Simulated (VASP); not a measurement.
# Mg4O in VASP: notebook

Runs on Mg4O. Level: LDA. Tasks: single point.

All numbers are computed with VASP 6.6.1; they aren't measurements. Logs are shortened: lines on timing, memory, paths and dates and some standing lists are left out, and cuts for length are marked.

## Step 1: The cell of the first run

The cell holds a slab with vacuum, 5 atoms: a = 3.147 Å, b = 5.039 Å, c = 20.585 Å, α = 90.00°, β = 90.00°, γ = 90.00°.

## Step 2: Single point, LDA

INCAR

```
SYSTEM = Mg4O
ALGO = Normal
DIPOL = 0.5 0.5 0.330
EDIFF = 1E-6
ENCUT = 520
IDIPOL = 3
ISIF = 2
ISMEAR = 0
LASPH = .True.
LCHARG = .True.
LDIPOL = .True.
LELF = .True.
LREAL = .False.
LVACPOTAV = .True.
LVHAR = .True.
LWAVE = .False.
NBANDS = 15
NELM = 80
PREC = Accurate
SIGMA = 0.1
```

KPOINTS

```
k-points
0
Gamma
  8 5 1
  0 0 0
```

POSCAR

```
Mg4O
1.0
    3.1466128697      0.0000000000      0.0000000000
    0.0000000000      5.0388886589      0.0000000000
    0.0000000000      0.0000000000     20.5846139733
Mg O
4 1
Direct
    0.0000000000      0.7500000000      0.1943198937
    0.5000000000      0.2500000000      0.2384474589
    0.5000000000      0.7500000000      0.3306067122
    0.0000000000      0.2500000000      0.3684603453
    0.0000000000      0.2500000000      0.5205156622
```

Potentials or basis: VASP PAW LDA potentials, release 64 (Mg, O).

On the command line:

```
cat potpaw_LDA.64/Mg/POTCAR potpaw_LDA.64/O/POTCAR > POTCAR
mpirun -np 1 vasp_std > vasp.out
```

OUTCAR:

```text
SYSTEM = Mg4O
   EDIFF = 1E-6
   ENCUT = 520
   ISIF = 2
   ISMEAR = 0
   LASPH = .True.
   LREAL = .False.
   NELM = 80
   PREC = Accurate

 ion  position               nearest neighbor table
   1  0.000  0.750  0.194-   2 3.11   2 3.11   2 3.11   2 3.11   3 3.22   3 3.22
   2  0.500  0.250  0.238-   4 3.10   4 3.10   1 3.11   1 3.11   1 3.11   1 3.11   3 3.15   3 3.15

   3  0.500  0.750  0.331-   4 3.07   4 3.07   4 3.07   4 3.07   2 3.15   2 3.15   1 3.22   1 3.22

   4  0.000  0.250  0.368-   3 3.07   3 3.07   3 3.07   3 3.07   2 3.10   2 3.10
   5  0.000  0.250  0.521-

  LATTYP: Found a simple orthorhombic cell.
 ALAT       =     3.1466128697
 B/A-ratio  =     1.6013691126
 C/A-ratio  =     6.5418323848

  Lattice vectors:

 A1 = (   3.1466128697,   0.0000000000,   0.0000000000)
 A2 = (   0.0000000000,   5.0388886589,   0.0000000000)
 A3 = (   0.0000000000,   0.0000000000,  20.5846139733)

Analysis of symmetry for initial positions (statically):
=====================================================================
 Subroutine PRICEL returns:
 Original cell was already a primitive cell.

 Routine SETGRP: Setting up the symmetry group for a
 simple orthorhombic supercell.

 Subroutine GETGRP returns: Found  4 space group operations
 (whereof  2 operations were pure point group operations)
 out of a pool of  8 trial point group operations.

The static configuration has the point symmetry C_1h.
 The point group associated with its full space group is C_2v.

Analysis of symmetry for dynamics (positions and initial velocities):
=====================================================================
 Subroutine PRICEL returns:
 Original cell was already a primitive cell.

 Routine SETGRP: Setting up the symmetry group for a
 simple orthorhombic supercell.

 Subroutine GETGRP returns: Found  4 space group operations
 (whereof  2 operations were pure point group operations)
 out of a pool of  8 trial point group operations.

The dynamic configuration has the point symmetry C_1h.
 The point group associated with its full space group is C_2v.

 Subroutine INISYM returns: Found  4 space group operations
 (whereof  2 operations are pure point group operations),
 and found     1 'primitive' translations

[... 105 lines left out ...]
   ISMEAR =     0;   SIGMA  =   0.10  broadening in eV -4-tet -1-fermi 0-gaus
   EFERMI_NEDOS =   21; number of points for ismear=-14 and -15
   IALGO  =     38    algorithm
   IMIX   =      4    mixing-type and parameters
     AMIX     =   0.40;   BMIX     =  1.00
     AMIX_MAG =   1.60;   BMIX_MAG =  1.00
  volume/ion in A,a.u.               =      65.28       440.50
  Fermi-wavevector in a.u.,A,eV,Ry     =   0.573074  1.082953  4.468338  0.328414
  Thomas-Fermi vector in A             =   1.614207
   LORBIT       =      0    0 simple, 1 ext, 2 COOP (PROOUT), +10 PAW based schemes
   GGA     = CA    functional components
   LHFCALC =     F    Hartree Fock is set to
   AEXX    =    0.0000 exact exchange contribution
   IVDW    =     0    specifies the selected vdW correction
   LEPSILON=     F    determine dielectric tensor
   LRPA    =     F    only Hartree local field effects (RPA)
 non-spin polarized calculation
 Gauss-broadening in eV      SIGMA  =   0.10
  energy-cutoff  :      520.00
  volume of cell :      326.38
 maximum number of plane-waves:      8852
 NGX is ok and might be reduce to    24

 number of electron      13.9999998 magnetization

 dipolmoment           0.000000      0.000000      0.479537 electrons x Angstroem

 Free energy of the ion-electron system (eV)
  ---------------------------------------------------
  ext. energy  EPLUGINS =         0.00000000
  ---------------------------------------------------
  free energy    TOTEN  =        -7.68048989 eV

  energy without entropy =       -7.63044158  energy(sigma->0) =       -7.65546573

 E-fermi :  -3.6809     XC(G=0):  -3.7631

 val. band max:       -3.7056489874   @ k =   0.0000   0.2000   0.0000
 cond. band min:      -3.6753541932   @ k =   0.3750   0.2000   0.0000
 fundamental gap:      0.0302947941
 Fermi energy:        -3.6808881701

 k-point     1 :       0.0000    0.0000    0.0000
  band No.  band energies     occupation
      1     -18.3534      2.00000
      2      -9.9101      2.00000
      3      -7.6031      2.00000
      4      -4.6780      2.00000
      5      -4.4977      2.00000
      6      -3.8528      1.98496
      7      -3.8489      1.98248
      8      -3.7215      1.43406
      9      -3.3577      0.00000
     10      -2.3729      0.00000
     11      -1.6448      0.00000
     12      -1.1491      0.00000
     13       0.1823      0.00000
     14       1.1018      0.00000
[... 239 lines left out ...]
      2      -5.3866      2.00000
      3      -5.2658      2.00000
      4      -4.5497      2.00000
      5      -4.3644      2.00000
      6      -4.1782      2.00000
      7      -3.8179      1.94727
      8      -3.6661      0.83471
      9      -2.8159      0.00000
     10      -2.7644      0.00000
     11      -1.8784      0.00000
     12      -1.6765      0.00000
     13      -0.0158      0.00000
     14       0.0492      0.00000
     15       1.0632      0.00000

------------------------ aborting loop because EDIFF is reached ----------------------------------------

  FORCE on cell =-STRESS in cart. coord.  units (eV):
  Direction    XX          YY          ZZ          XY          YZ          ZX
  --------------------------------------------------------------------------------------
  -------------------------------------------------------------------------------------
  Total       -1.9394961     -0.7827065     -5.2763773      0.0000000      0.0000000      0.0000000
  in kB       -9.5209148     -3.8422772    -25.9015420      0.0000000      0.0000000      0.0000000
  external PRESSURE =     -13.0882447 kB  Pullay stress =       0.0000000 kB

 VOLUME and BASIS-vectors are now :
 -----------------------------------------------------------------------------
  energy-cutoff  :      520.00
  volume of cell :      326.38
      direct lattice vectors                 reciprocal lattice vectors
     3.146612870  0.000000000  0.000000000     0.317802043  0.000000000  0.000000000
     0.000000000  5.038888659  0.000000000     0.000000000  0.198456459  0.000000000
     0.000000000  0.000000000 20.584613973     0.000000000  0.000000000  0.048579973

 POSITION                                       TOTAL-FORCE (eV/Angst)
 -----------------------------------------------------------------------------------
      0.00000      3.77917      4.00000         0.000000      0.000000      0.243226
      1.57331      1.25972      4.90835         0.000000      0.000000     -0.002846
      1.57331      3.77917      6.80541         0.000000      0.000000     -0.062474
      0.00000      1.25972      7.58461         0.000000      0.000000      1.261260
      0.00000      1.25972     10.71461         0.000000      0.000000     -1.439166
 -----------------------------------------------------------------------------------
    total drift:                                0.000000     -0.000000      0.000434

  FREE ENERGIE OF THE ION-ELECTRON SYSTEM (eV)
  ---------------------------------------------------
  free  energy   TOTEN  =        -7.6804898860 eV

  energy  without entropy=       -7.6304415804  energy(sigma->0) =       -7.65546573

 vacuum level on the upper side and lower side of the slab         5.469        -0.004
```

stdout:

```text
POSCAR found type information on POSCAR MgO
 POSCAR found :  2 types and       5 ions
 scaLAPACK will be used
 LDA part: xc-table for (Slater(with rela. corr.)+CA(PZ))
 , standard interpolation
 POSCAR, INCAR and KPOINTS ok, starting setup
 FFT: planning ... GRIDC
 FFT: planning ... GRID_SOFT
 FFT: planning ... GRID
 WAVECAR not read
 entering main loop
 -----------------------------------------------------------------------------
|                                                                             |
|           W    W    AA    RRRRR   N    N  II  N    N   GGGG   !!!           |
|           W    W   A  A   R    R  NN   N  II  NN   N  G    G  !!!           |
|           W    W  A    A  R    R  N N  N  II  N N  N  G       !!!           |
|           W WW W  AAAAAA  RRRRR   N  N N  II  N  N N  G  GGG   !            |
|           WW  WW  A    A  R   R   N   NN  II  N   NN  G    G                |
|           W    W  A    A  R    R  N    N  II  N    N   GGGG   !!!           |
|                                                                             |
|     Did not find any points to average over, which means that no vacuum     |
|     field-free region was found. Please increase the size of  your cell     |
|     in the dimension of the dipole correction to obtain accurate            |
|     workfunction values.                                                    |
|                                                                             |
 -----------------------------------------------------------------------------
```

Wall time 1.9 min (1 thread of Intel Xeon 8481C, shared host); peak memory 0.33 GiB.

Results:

```
Free energy            : -7.6805 eV
Largest force          : 1.439 eV/Å
Band gap on the k mesh : zero (bands 7 and 8 overlap by 0.18 eV)
```

Forces on the atoms (eV/Å):
```
Mg   0.000  0.000  0.243
Mg   0.000  0.000 -0.003
Mg   0.000  0.000 -0.062
Mg   0.000  0.000  1.261
O    0.000  0.000 -1.439
```

## Step 3: Single point, LDA

INCAR

```
PREC = Accurate
ENCUT = 520
EDIFF = 1E-6
ISMEAR = 0
SIGMA = 0.1
LREAL = False
LASPH = True
NELM = 80
ALGO = Normal
ISIF = 2
LWAVE = False
LCHARG = False
LDIPOL = True
IDIPOL = 3
DIPOL = 0.5 0.5 0.307
GGA = CA
NBANDS = 15
```

KPOINTS

```
regular mesh
0
Gamma
  8 5 1
```

POSCAR, as its differences from that of step 2:

```diff
@@ -12,2 +12,2 @@
     0.0000000000      0.2500000000      0.3684603453
-    0.0000000000      0.2500000000      0.5205156622
+    0.5000000000      0.7500000000      0.4029521265
```

Potentials or basis: VASP PAW LDA potentials, release 64 (Mg, O).

On the command line:

```
cat potpaw_LDA.64/Mg/POTCAR potpaw_LDA.64/O/POTCAR > POTCAR
mpirun -np 1 vasp_std > vasp.out
```

Wall time 1.8 min (1 thread of Intel Xeon 8481C, shared host); peak memory 0.33 GiB.

The run converged. Its results:

| Property | Result |
| --- | --- |
| Free energy | -10.6959 eV |
| Largest force | 14.711 eV/Å |
| Band gap on the k mesh | zero (bands 7 and 8 overlap by 0.79 eV) |

Forces on the atoms (eV/Å):
```
Mg    0.000   0.000   0.158
Mg    0.000   0.000  -0.080
Mg    0.000   0.000 -14.711
Mg    0.000   0.000   0.956
O     0.000   0.000  13.677
```

Levels at points of the mesh, in eV from the Fermi level:
| k point | band 3 | band 4 | band 5 | band 6 | band 7 | band 8 | band 9 | band 10 | band 11 | band 12 |
| --- | --- | --- | --- | --- | --- | --- | --- | --- | --- | --- |
| (0.00, 0.00, 0.00) | -3.40 | -2.62 | -1.35 | -0.56 | -0.36 | -0.31 | 0.54 | 2.24 | 2.59 | 3.46 |
| (0.50, 0.00, 0.00) | -2.45 | -1.87 | -1.79 | -0.95 | 0.13 | 1.02 | 2.88 | 2.91 | 3.04 | 3.45 |

## Step 4: Single point, LDA

INCAR

```
PREC = Accurate
ENCUT = 520
EDIFF = 1E-7
ISMEAR = 0
SIGMA = 0.1
LREAL = F
LASPH = T
NELM = 60
ALGO = Normal
ISIF = 2
LWAVE = F
LCHARG = T
LDIPOL = T
IDIPOL = 3
DIPOL = 0.5 0.5 0.326
LELF = T
LVHAR = T
LVACPOTAV = T
NBANDS = 15
```

KPOINTS

```
Automatic mesh
0
Gamma
  8 5 1
```

POSCAR, as its differences from that of step 3:

```diff
@@ -12,2 +12,2 @@
     0.0000000000      0.2500000000      0.3684603453
-    0.5000000000      0.7500000000      0.4029521265
+    0.0000000000      0.2500000000      0.4962256755
```

On the command line:

```
cat potpaw_LDA.64/Mg/POTCAR potpaw_LDA.64/O/POTCAR > POTCAR
mpirun -np 1 vasp_std > vasp.out
```

Wall time 1.9 min (1 thread of Intel Xeon 8481C, shared host); peak memory 0.34 GiB.

The run converged. Its results:

- Free energy: -8.6290 eV
- Largest force: 2.387 eV/Å
- Band gap on the k mesh: zero (bands 7 and 8 overlap by 0.23 eV)

Forces in eV/Å, atoms in the order of the input:
```
Mg   0.000  0.000  0.269
Mg   0.000  0.000  0.028
Mg   0.000  0.000 -0.019
Mg   0.000  0.000  2.109
O    0.000  0.000 -2.387
```

Levels at points of the mesh, in eV from the Fermi level:
```csv
k point,band 5,band 6,band 7,band 8,band 9,band 10
"(0.00, 0.00, 0.00)",-0.84,-0.22,-0.19,0.01,0.29,1.36
"(0.50, 0.00, 0.00)",-0.59,-0.32,0.02,0.18,2.49,2.79
```

## Step 5: Overview

```csv
cell,gap on the mesh (eV),largest force (eV/Å)
"as given, atomic positions A",none,1.44
"as given, atomic positions B",none,14.71
"as given, atomic positions C",none,2.39
```

Alike in all rows: task single point; level LDA; potentials or basis VASP PAW LDA potentials, release 64 (Mg, O); no spin polarisation; k mesh 8 × 5 × 1; cutoff (eV) 520; smearing gaussian 0.1 eV.

Absolute energies hang on the potentials; compare differences alone.

The gap in the log of VASP goes by the Fermi energy; the results here count the filled bands.